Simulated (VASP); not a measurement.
Ni2O (antifluorite type): single point with PBE

Crystal: Ni2O (antifluorite type).

```
Ni O
1.0
     0.00000    2.52696    2.52696
     2.52696    0.00000    2.52696
     2.52696    2.52696    0.00000
Ni O
2 1
Direct
  0.25000 0.25000 0.25000
  0.75000 0.75000 0.75000
  0.00000 0.00000 0.00000
```

```json
{
 "Program": "VASP 6.6.1",
 "Task": "single point",
 "Functional": "PBE",
 "Potentials or basis": "VASP PAW PBE potentials, release 64 (Ni, O)",
 "Cutoff": "520 eV",
 "k mesh": "19 × 19 × 19",
 "Occupations": "fermi-dirac, width 0.0612256 eV",
 "Spin": "no spin polarisation"
}
```

* Pressure: -2.9 GPa
* Band gap on the k mesh: zero (bands 13 and 14 overlap by 0.37 eV)

Levels at points of the mesh, in eV from the Fermi level:
```csv
k point,band 11,band 12,band 13,band 14,band 15,band 16
"(0.00, 0.00, 0.00)",0.00,0.00,0.00,0.12,0.12,8.11
```

It took 4.6 min on 1 thread of Intel Xeon 8259CL, with other jobs on the host, peak memory 0.26 GiB.

Caveat: the run has no spin polarisation. Spin polarisation is off, so any magnetic state and its effect on volume and gap are missing.
